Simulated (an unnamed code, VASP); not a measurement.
## Cr in VASP and in the unnamed code

The input INCAR:

```
ALGO = Normal
EDIFF = 1E-6
ENCUT = 700
GGA = PS
GGA_COMPAT = False
ISIF = 2
ISMEAR = -1
ISPIN = 2
LASPH = True
LCHARG = True
LELF = True
LMAXMIX = 4
LORBIT = 11
LREAL = False
LVHAR = True
LWAVE = False
MAGMOM = 1.5 -1.5
NBANDS = 25
NELM = 200
PREC = Accurate
SIGMA = 0.05
```

The input KPOINTS:

```
k-points
0
Gamma
  13 13 13
```

The input POSCAR:

```
Cr
1.0
    0.0000000000      2.3682248402      2.3682248402
    2.3682248402      0.0000000000      2.3682248402
    2.3682248402      2.3682248402      0.0000000000
Cr
2
Direct
    0.0000000000      0.0000000000      0.0000000000
    0.5000000000      0.5000000000      0.5000000000
```

Input for the unnamed code:

```yaml
crystal:
  lattice:
    - [0.0, 2.3682248402, 2.3682248402]
    - [2.3682248402, 0.0, 2.3682248402]
    - [2.3682248402, 2.3682248402, 0.0]
  atoms:
    - { symbol: Cr, position: [0.0, 0.0, 0.0], spin: 1.5 }
    - { symbol: Cr, position: [0.5, 0.5, 0.5], spin: -1.5 }
hamiltonian:
  xc: pbesol
  pseudopotentials:
    kind: paw
    paw:
      Cr: "pseudopotentials/Cr.paw"
basis:
  ecutwfc: 420
  fft_grid_basis: typed
kpoints:
  mp_grid: { grid: [13, 13, 13], shift: [0, 0, 0] }
magnetization:
  spin_polarized: true
scf:
  occupations: { method: fermi_dirac, width: 0.05 }
  lower_state_search: "off"
output:
  stress: true
  write_density: true
  write_potential: true
  elf: true
  volumetric_format: npy
```

Alike in both runs: task single point; functional PBEsol; k mesh 13 × 13 × 13; occupations fermi-dirac, width 0.05 eV; collinear spin.

```csv
,VASP,unnamed code
version,VASP 6.6.1,unnamed code
potentials or method,"VASP PAW PBE potentials, release 64 (Cr_sv)","plane waves (420 eV) with PAW, scalar-relativistic"
plane-wave cutoff (eV),700,420
valence electrons in the cell,28,28
```

```tsv
	VASP	unnamed code	unnamed code less VASP
pressure (GPa)	-12.8	-10.1	+2.62
net moment per atom (μB)	0.00	0.00	0.000
size of the moment on the site where the two differ most (μB)	0.71	1.02	+0.310
```

VASP's potentials were made for PBE, not for PBEsol, and the unnamed code warns of the same on its side. Site moments also hang on the region over which each program counts them.

Cost of the runs:

- unnamed code: 2.7 s of wall time on 2 threads of an Arm Neoverse V2, started by `dft run input.yaml --threads 2 --pin off --max-ram 5120MiB --backend cpu --events-out ev --progress --plain --runs-dir out`.

Each run was timed once on a host shared with other jobs, which can slow it. A time includes anything else that the run computed. The unnamed code was a development build.
